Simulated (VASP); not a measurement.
# FeCo (Pm-3m) in VASP: notebook, part 2 of 2

VASP 6.6.1.

### 3 Relaxation of cell and atoms, RPBE, collinear spin, ferromagnetic start (12.01 Å³/atom)

Contents of POSCAR:

```
FeCo
1.0
    2.8852889685      0.0000000000      0.0000000000
    0.0000000000      2.8852889685      0.0000000000
    0.0000000000      0.0000000000      2.8852889685
Co Fe
1 1
Direct
    0.0000000000      0.0000000000      0.0000000000
    0.5000000000      0.5000000000      0.5000000000
```

Contents of INCAR.step1:

```
SYSTEM = FeCo
GGA = RP
ISPIN = 2
MAGMOM = 2 3
LORBIT = 11
ISMEAR = 0
SIGMA = 0.04
LWAVE = .False.
LCHARG = .False.
NSW = 80
PREC = Accurate
LASPH = .True.
LREAL = .False.
ALGO = Normal
EDIFF = 1E-7
NELM = 200
GGA_COMPAT = .False.
IBRION = 2
ISIF = 3
EDIFFG = -0.002
NELMIN = 4
ENCUT = 710
LMAXMIX = 4
KPAR = 2
POTIM = 0.5
```

Contents of INCAR.step4:

```
SYSTEM = FeCo
GGA = RP
ISPIN = 2
MAGMOM = 2 3
LORBIT = 11
ISMEAR = 0
SIGMA = 0.04
LWAVE = .False.
LCHARG = .False.
PREC = Accurate
LASPH = .True.
LREAL = .False.
ALGO = Normal
EDIFF = 1E-7
NELM = 200
GGA_COMPAT = .False.
ISIF = 2
ENCUT = 710
LMAXMIX = 4
KPAR = 2
```

Contents of KPOINTS:

```
Automatic mesh
0
Gamma
  13 13 13
  0 0 0
```

Potentials or basis: VASP PAW PBE potentials, release 64 (Co, Fe).

On the command line:

```bash
> cat potpaw_PBE.64/Co/POTCAR potpaw_PBE.64/Fe/POTCAR > POTCAR
> cp INCAR.step1 INCAR
> cp POSCAR.step1 POSCAR
> mpirun -np 2 vasp_std > vasp.out
> cp CONTCAR POSCAR
> mpirun -np 2 vasp_std > vasp.out
> cp CONTCAR POSCAR
> mpirun -np 2 vasp_std > vasp.out
> cp CONTCAR POSCAR
> cp INCAR.step4 INCAR
> mpirun -np 2 vasp_std > vasp.out
```

OUTCAR:

```text
SYSTEM = FeCo
   GGA = RP
   ISPIN = 2
   LORBIT = 11
   ISMEAR = 0
   PREC = Accurate
   LASPH = .True.
   LREAL = .False.
   EDIFF = 1E-7
   NELM = 200
   ISIF = 2
   ENCUT = 710

 ion  position               nearest neighbor table
   1  0.000  0.000  0.000-   2 2.49   2 2.49   2 2.49   2 2.49   2 2.49   2 2.49   2 2.49   2 2.49

   2  0.500  0.500  0.500-   1 2.49   1 2.49   1 2.49   1 2.49   1 2.49   1 2.49   1 2.49   1 2.49

  LATTYP: Found a simple cubic cell.
 ALAT       =     2.8717131732

  Lattice vectors:

 A1 = (   2.8717131732,   0.0000000000,   0.0000000000)
 A2 = (   0.0000000000,   2.8717131732,   0.0000000000)
 A3 = (   0.0000000000,   0.0000000000,   2.8717131732)

Analysis of symmetry for initial positions (statically):
=====================================================================
 Subroutine PRICEL returns:
 Original cell was already a primitive cell.

 Routine SETGRP: Setting up the symmetry group for a
 simple cubic supercell.

[... 1058 lines left out ...]
     11       9.4878      0.00000
     12      10.9243      0.00000
     13      15.7152      0.00000
     14      18.9764      0.00000
     15      23.6184      0.00000

 [... further k-points ...]

------------------------ aborting loop because EDIFF is reached ----------------------------------------

  FORCE on cell =-STRESS in cart. coord.  units (eV):
  Direction    XX          YY          ZZ          XY          YZ          ZX
  --------------------------------------------------------------------------------------
  -------------------------------------------------------------------------------------
  Total        0.0012218      0.0012218      0.0012218      0.0000000      0.0000000      0.0000000
  in kB        0.0826568      0.0826568      0.0826568      0.0000000      0.0000000      0.0000000
  external PRESSURE =       0.0826568 kB  Pullay stress =       0.0000000 kB

 VOLUME and BASIS-vectors are now :
 -----------------------------------------------------------------------------
  energy-cutoff  :      710.00
  volume of cell :       23.68
      direct lattice vectors                 reciprocal lattice vectors
     2.871713173  0.000000000  0.000000000     0.348224192  0.000000000  0.000000000
     0.000000000  2.871713173  0.000000000     0.000000000  0.348224192  0.000000000
     0.000000000  0.000000000  2.871713173     0.000000000  0.000000000  0.348224192

 POSITION                                       TOTAL-FORCE (eV/Angst)
 -----------------------------------------------------------------------------------
      0.00000      0.00000      0.00000         0.000000      0.000000      0.000000
      1.43586      1.43586      1.43586         0.000000      0.000000      0.000000
 -----------------------------------------------------------------------------------
    total drift:                                0.000000      0.000000      0.000000

  FREE ENERGIE OF THE ION-ELECTRON SYSTEM (eV)
  ---------------------------------------------------
  free  energy   TOTEN  =       -14.4521963299 eV

  energy  without entropy=      -14.4509199454  energy(sigma->0) =      -14.45155814

 total charge

# of ion       s       p       d       tot
------------------------------------------
    1        0.474   0.489   7.224   8.187
    2        0.463   0.505   6.120   7.088
--------------------------------------------------
tot          0.937   0.994  13.344  15.275

 magnetization (x)

# of ion       s       p       d       tot
------------------------------------------
    1       -0.012  -0.059   1.851   1.780
    2        0.002  -0.049   2.883   2.836
--------------------------------------------------
tot         -0.010  -0.108   4.734   4.616
```

OUTCAR.step1:

```text
SYSTEM = FeCo
   GGA = RP
   ISPIN = 2
   LORBIT = 11
   ISMEAR = 0
   NSW = 80
   PREC = Accurate
   LASPH = .True.
   LREAL = .False.
   EDIFF = 1E-7
   NELM = 200
   IBRION = 2
[... 1210 lines left out ...]

 total charge

# of ion       s       p       d       tot
------------------------------------------
    1        0.474   0.489   7.224   8.187
    2        0.463   0.505   6.120   7.088
--------------------------------------------------
tot          0.937   0.994  13.344  15.275

 magnetization (x)

# of ion       s       p       d       tot
------------------------------------------
    1       -0.012  -0.059   1.851   1.780
    2        0.002  -0.049   2.883   2.836
--------------------------------------------------
tot         -0.010  -0.108   4.734   4.616
```

OUTCAR.step2:

```text
SYSTEM = FeCo
   GGA = RP
   ISPIN = 2
   LORBIT = 11
   ISMEAR = 0
   NSW = 80
   PREC = Accurate
   LASPH = .True.
   LREAL = .False.
   EDIFF = 1E-7
   NELM = 200
   IBRION = 2
[... 1128 lines left out ...]

 total charge

# of ion       s       p       d       tot
------------------------------------------
    1        0.474   0.489   7.224   8.187
    2        0.463   0.505   6.120   7.088
--------------------------------------------------
tot          0.937   0.994  13.344  15.275

 magnetization (x)

# of ion       s       p       d       tot
------------------------------------------
    1       -0.012  -0.059   1.851   1.780
    2        0.002  -0.049   2.883   2.836
--------------------------------------------------
tot         -0.010  -0.108   4.734   4.616
```

It took 4.5 min on 2 MPI ranks of Intel Xeon Platinum 8259CL at 2.50GHz (Skylake/Cascade Lake), shared host; peak memory 0.23 GiB.

Results:

- Free energy: -14.4522 eV
- Relaxed volume: 11.84 Å³/atom
- Relaxed cell: a = 2.872 Å, b = 2.872 Å, c = 2.872 Å, α = 90.00°, β = 90.00°, γ = 90.00°
- Space group after relaxing (to 0.1 Å): Pm-3m (No. 221)
- Energy gained by relaxing: 1.2 meV/atom
- Ionic steps: 5
- Pressure after relaxing: 0.0 GPa
- Net moment: 4.58 μB per cell
- Site moments: Co +1.78; Fe +2.84 μB
- Valence electrons inside the program's atomic spheres: Co 8.19; Fe 7.09

The path:
| step | energy change (eV) | largest force (eV/Å) | pressure (GPa) | volume (Å³) |
| --- | --- | --- | --- | --- |
| 1 | 0.0000 | 0.0000 | -2.31 | 24.02 |
| 2 | -0.0009 | 0.0000 | 1.99 | 23.42 |
| 3 | -0.0025 | 0.0000 | 0.01 | 23.68 |
| 4 | -0.0024 | 0.0000 | 0.01 | 23.68 |
| 5 | -0.0024 | 0.0000 | 0.01 | 23.68 |

Final structure:
```yaml
crystal:
  lattice:
    - [2.87171, 0.00000, 0.00000]
    - [0.00000, 2.87171, 0.00000]
    - [0.00000, 0.00000, 2.87171]
  atoms:
    - { symbol: Co, position: [0.00000, 0.00000, 0.00000] }
    - { symbol: Fe, position: [0.50000, 0.50000, 0.50000] }
```

Levels at points of the mesh, in eV from the Fermi level:
Spin up:
```csv
k point,band 9,band 10,band 11,band 12,band 13,band 14
"(0.00, 0.00, 0.00)",-1.07,-1.07,-1.07,8.88,8.88,8.88
```
Spin down:
| k point | band 3 | band 4 | band 5 | band 6 | band 7 | band 8 | band 9 | band 10 |
| --- | --- | --- | --- | --- | --- | --- | --- | --- |
| (0.00, 0.00, 0.00) | -3.38 | -1.17 | -1.17 | -1.17 | 0.79 | 0.79 | 1.42 | 1.42 |

Caveat: the PAW data sets were made with another functional, which shifts forces and pressure a little.
